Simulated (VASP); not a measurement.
# CO: single point with PBEsol

CO:

```
C O
1.0
     0.00000   -5.95264    0.00000
     0.00000    0.00000   -5.95264
    11.90529   -0.49586    0.49586
C O
8 8
Direct
  0.02641 0.04429 0.10732
  0.98476 0.08594 0.60732
  0.89029 0.60971 0.89268
  0.93194 0.56806 0.39268
  0.39323 0.03606 0.85732
  0.43488 0.99441 0.35732
  0.48182 0.51818 0.64268
  0.52347 0.47653 0.14268
  0.87032 0.98065 0.66226
  0.91197 0.93900 0.16226
  0.00473 0.49527 0.83774
  0.04638 0.45362 0.33774
  0.49852 0.15050 0.91226
  0.54017 0.10885 0.41226
  0.41818 0.58182 0.08774
  0.37653 0.62347 0.58774
```

This cell differs from its parent crystal: the part above a cut slid along it.

```
Program             : VASP 6.6.1
Task                : single point
Functional          : PBEsol
Potentials or basis : VASP PAW PBE potentials, release 64 (C, O)
Cutoff              : 520 eV
k mesh              : 4 × 4 × 2
Occupations         : gaussian, width 0.05 eV
Spin                : no spin polarisation
```

```json
{"Pressure": "1.1 GPa", "Largest force": "1.041 eV/Å", "Band gap on the k mesh": "6.11 eV (least direct gap 6.13 eV)"}
```

Forces on the atoms (eV/Å):
```
C   -0.595 -0.577 -0.595
C   -0.603 -0.598 -0.599
C    0.572  0.574 -0.597
C    0.589  0.595 -0.595
C   -0.580  0.593  0.595
C   -0.592  0.599  0.597
C    0.593 -0.602  0.601
C    0.584 -0.584  0.575
O    0.605  0.602  0.596
O    0.611  0.597  0.590
O   -0.599 -0.594  0.604
O   -0.599 -0.597  0.598
O    0.564 -0.610 -0.577
O    0.600 -0.598 -0.600
O   -0.556  0.601 -0.595
O   -0.593  0.599 -0.598
```

Levels at points of the mesh, in eV from the valence-band top:
| k point | band 38 | band 39 | band 40 | band 41 | band 42 | band 43 |
| --- | --- | --- | --- | --- | --- | --- |
| (0.00, 0.00, 0.00) | -0.04 | -0.03 | -0.01 | 6.18 | 6.20 | 6.28 |
| (0.50, 0.00, 0.00) | -0.15 | -0.03 | 0.00 | 6.13 | 6.19 | 6.31 |
| (0.00, 0.50, 0.00) | -0.16 | -0.02 | -0.01 | 6.14 | 6.19 | 6.30 |
| (0.50, 0.50, 0.00) | -0.22 | -0.18 | -0.09 | 6.26 | 6.32 | 6.52 |
| (0.00, 0.00, 0.50) | -0.04 | -0.03 | -0.01 | 6.13 | 6.15 | 6.30 |
| (0.50, 0.00, 0.50) | -0.09 | -0.06 | -0.04 | 6.17 | 6.23 | 6.24 |
| (0.00, 0.50, 0.50) | -0.09 | -0.06 | -0.05 | 6.17 | 6.22 | 6.24 |
| (0.50, 0.50, 0.50) | -0.20 | -0.19 | -0.09 | 6.32 | 6.38 | 6.40 |

Run time: 4.5 min on 1 thread of Intel(R) Xeon(R) 6975P-C (Granite Rapids), with other jobs on the host, peak memory 0.62 GiB.

Caveat: the cell differs from its parent crystal (the part above a cut slid along it); this functional lacks dispersion, which holds the molecules together, so the pressure and a relaxed volume are unreliable; the PAW data sets were made with another functional, which shifts forces and pressure a little. A k mesh can miss the band edges.
